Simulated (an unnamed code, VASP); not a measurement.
# In3GaAs4: VASP beside the unnamed code

```
In Ga As
1.0
     4.19793    0.04704    0.05942
    -2.05822    3.76621    0.00727
     0.19590    0.14079   14.11667
In Ga As
3 1 4
Direct
  0.35815 0.69735 0.99157
  0.67255 0.37185 0.25185
  0.64437 0.29893 0.76266
  0.35397 0.65276 0.50384
  0.30487 0.65957 0.18720
  0.31001 0.63836 0.67194
  0.64595 0.35554 0.44457
  0.71013 0.32564 0.93438
```

Change from the starting cell: cell x1, atoms moved at random (sigma 0.1 Å) and cell strained at random (1.5 %), then relaxed without symmetry.

Alike in both runs: task relaxation of cell and atoms; functional PBE; k mesh 6 × 6 × 2; occupations gaussian, width 0.2 eV; no spin polarisation.

|  | VASP | unnamed code |
| --- | --- | --- |
| version | VASP 6.6.1 | unnamed code |
| potentials or method | VASP PAW PBE potentials, release 64 (In_d, Ga_d, As) | scalar-relativistic, plane waves, PAW |
| plane-wave cutoff (eV) | 600 | 420 |
| valence electrons in the cell | 72 | 112 |

The unnamed code gave:

```
gap on the k mesh at the Fermi level, each at its own relaxed structure (eV)  : none
relaxed volume (Å³/atom)                                                      : 28.16
relaxed length of the cell vector where the two differ most in proportion (Å) : 14.120
```

Task: Which values does VASP return?

Result: gap on the k mesh at the Fermi level, each at its own relaxed structure (eV): none; relaxed volume (Å³/atom): 28.22; relaxed length of the cell vector where the two differ most in proportion (Å): 14.130.

A gap of «none» marks a metal or a gap that the smearing closes. VASP's potentials hold 72 valence electrons a cell and the unnamed code's 112, so a difference there can come from the potentials and not from the codes.

Time and hardware:

- unnamed code: 5.3 min of wall time on 1 thread of an Intel Xeon Platinum 8375C (Ice Lake), started by `dft run input.yaml --threads 1 --pin off --max-ram 2560MiB --backend cpu --events-out ev --progress --plain --runs-dir out`.

Each run was timed once on a shared host, so it is rough. The unnamed code's time covers its whole relaxation, of 6 steps. The unnamed code was a development build. These times show the scale of the cost.
